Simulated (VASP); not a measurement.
Lu4SiGe2, 7 atoms in the cell. Symmetry: R3m, No. 160, trigonal system. Conventional cell: a = 5.332 Å, b = 5.332 Å, c = 21.900 Å, α = 90.00°, β = 90.00°, γ = 120.00°. Within 3.9 Å of Ge (site symmetry 3m) lie 10 Lu at 2.94 to 3.72 Å and 1 Ge at 3.08 Å and 3 Si at 3.27 Å. Within 4.1 Å of Ge (site symmetry 3m) lie 1 Ge at 3.08 Å and 1 Si at 3.11 Å and 12 Lu at 3.34 to 3.79 Å. Within 3.7 Å of Si (site symmetry 3m) lie 10 Lu at 2.80 to 3.66 Å and 4 Ge at 3.11 to 3.27 Å. Lu (site symmetry 3m) has 5 Lu at 2.97 to 3.52 Å and 3 Si at 3.23 Å and 6 Ge at 3.72 to 3.74 Å within 3.9 Å. Lu (site symmetry 3m) has 5 Lu at 2.97 to 3.50 Å and 6 Ge at 3.20 to 3.79 Å and 3 Si at 3.66 Å within 3.9 Å. Lu (site symmetry 3m) has 1 Si at 2.80 Å and 4 Lu at 3.18 to 3.52 Å and 6 Ge at 3.38 to 3.51 Å within 3.7 Å. Within 3.9 Å of Lu (site symmetry 3m) lie 4 Ge at 2.94 to 3.34 Å and 4 Lu at 3.19 to 3.50 Å and 3 Si at 3.58 Å. 

- Program: VASP 6.6.1
- Task: single point
- Functional: PBE
- Potentials or basis: VASP PAW PBE potentials, release 64 (Ge_d, Si, Lu)
- Cutoff: 520 eV
- k mesh: 8 × 8 × 8
- Occupations: fermi-dirac, width 0.1 eV
- Spin: no spin polarisation
- Dipole correction: no
- Further INCAR settings: ALGO = Normal; EDIFF = 1e-06; NBANDS = 75

Potentials or basis: VASP PAW PBE potentials, release 64 (Ge_d, Si, Lu).

Run with:

```bash
$ cat potpaw_PBE.64/Ge_d/POTCAR potpaw_PBE.64/Si/POTCAR potpaw_PBE.64/Lu/POTCAR > POTCAR
$ mpirun -np 4 vasp_std > vasp.out
```

Hardware: 4 MPI ranks on Intel(R) Xeon(R) Platinum 8488C (Sapphire Rapids), on a shared host.

**Question.** How long does it take, and how much memory?

**Answer.** It took 5.3 min on 4 MPI ranks on Intel(R) Xeon(R) Platinum 8488C (Sapphire Rapids), with other jobs on the host, peak memory 0.8 GiB a rank. Counts: scf iterations 18, k points 65.
